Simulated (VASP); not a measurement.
Ni, 1 atom in the cell. The structure is cubic, space group Fm-3m (No. 225). Conventional cell: a = 3.534 Å, b = 3.534 Å, c = 3.534 Å, α = 90.00°, β = 90.00°, γ = 90.00°. Ni (site symmetry m-3m) has 12 Ni at 2.50 Å within 3.3 Å. 

```yaml
Program: VASP 6.6.1
Task: single point
Functional: PBE
Potentials_or_basis: VASP PAW PBE potentials, release 64 (Ni)
Cutoff: 600 eV
k_mesh: 13 × 13 × 13
Occupations: fermi-dirac, width 0.1 eV
Spin: collinear spin, ferromagnetic start
Starting_moments: "[0.2] μB"
Dipole_correction: no
Further_INCAR_settings: ALGO = Normal; EDIFF = 1e-06; NBANDS = 15
```

Potentials or basis: VASP PAW PBE potentials, release 64 (Ni).

Command:

```sh
$ cat potpaw_PBE.64/Ni/POTCAR > POTCAR
$ mpirun -np 1 vasp_std > vasp.out
```

Hardware: 1 thread of Intel Xeon 8481C, on a shared host.

**Question.** Estimate the wall time of this run.

**Answer.** It took 26 s on 1 thread of Intel Xeon 8481C, with other jobs on the host, peak memory 0.15 GiB. Counts: scf iterations 13, k points 84.
